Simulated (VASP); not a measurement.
Here is a VASP 6.6.1 calculation.

Contents of INCAR:

```
SYSTEM = C41O
PREC = Accurate ; ENCUT = 520
EDIFF = 1E-6 ; ISMEAR = 0
SIGMA = 0.05 ; LREAL = Auto
LASPH = .True. ; NELM = 60
ALGO = Normal ; ISIF = 2
LWAVE = .False. ; LCHARG = .False.
LDIPOL = .True. ; IDIPOL = 3
DIPOL = 0.5 0.5 0.285 ; GGA = PE
IVDW = 12 ; NBANDS = 112
LUSENCCL = .False.
```

Contents of KPOINTS:

```
Automatic mesh
0
Gamma
  4 4 1
  0 0 0
```

Contents of POSCAR:

```
C41O
1.0
    7.2946484380      0.0000000000      0.0000000000
   -3.3317658956      7.8620301879      0.0000000000
    0.0000000000      0.0000000000     23.5809581752
C O
41 1
Direct
    0.2500899670      0.1666966556      0.1696283913
    0.2500899670      0.6666966556      0.1696283913
    0.7500899670      0.1666966556      0.1696283913
    0.7500899670      0.6666966556      0.1696283913
    0.2499100331      0.3333033444      0.1696283913
    0.2499100331      0.8333033444      0.1696283913
    0.7499100330      0.3333033444      0.1696283913
    0.7499100331      0.8333033444      0.1696283913
    0.2500899670      0.4166966557      0.2218942371
    0.2500899670      0.9166966557      0.2218942371
    0.7500899670      0.4166966557      0.2218942371
    0.7500899670      0.9166966557      0.2218942371
    0.2499100331      0.0833033444      0.2218942371
    0.2499100331      0.5833033444      0.2218942371
    0.7499100331      0.0833033444      0.2218942371
    0.7499100331      0.5833033444      0.2218942371
    0.2500106167      0.1676584830      0.2741412246
    0.2500106167      0.6676584830      0.2741412246
    0.7500106167      0.1676584830      0.2741412246
    0.7500106167      0.6676584830      0.2741412246
    0.2499893833      0.3323415170      0.2741412246
    0.2499893833      0.8323415170      0.2741412246
    0.7499893833      0.3323415170      0.2741412246
    0.7499893833      0.8323415170      0.2741412246
    0.2500643134      0.4183240205      0.3266192410
    0.2500643134      0.9183240205      0.3266192410
    0.7500643134      0.4183240205      0.3266192410
    0.7500643134      0.9183240205      0.3266192410
    0.2499356866      0.0816759795      0.3266192410
    0.2499356866      0.5816759795      0.3266192410
    0.7499356866      0.0816759795      0.3266192410
    0.7499356866      0.5816759795      0.3266192410
    0.2498811853      0.1772167639      0.3744953072
    0.2498811853      0.6772167639      0.3744953072
    0.7498811853      0.1772167639      0.3744953072
    0.7498811853      0.6772167639      0.3744953072
    0.2501188147      0.3227832361      0.3744953072
    0.2501188147      0.8227832361      0.3744953072
    0.7501188147      0.3227832361      0.3744953072
    0.7501188147      0.8227832361      0.3744953072
    0.4998811853      0.5522167639      0.5504847631
    0.4998811853      0.5522167639      0.5017166006
```

Potentials or basis: VASP PAW PBE potentials, release 64 (C, O).

Run with:

```console
$ cat potpaw_PBE.64/C/POTCAR potpaw_PBE.64/O/POTCAR > POTCAR
$ mpirun -np 1 vasp_std > vasp.out
```

(1) Estimate the largest force.

(2) What does it give for the band gap on the k mesh?

Answers

(1) 6.693 eV/Å.

(2) 0.01 eV (least direct gap 0.03 eV).

The PBE+D3(BJ) single point behind this (42 atoms in its input) took 3.3 min of wall time on one NVIDIA H100 GPU, with one MPI rank of AMD EPYC 7R13 (Zen 3). The host and GPU were shared with other jobs, which can slow a run.
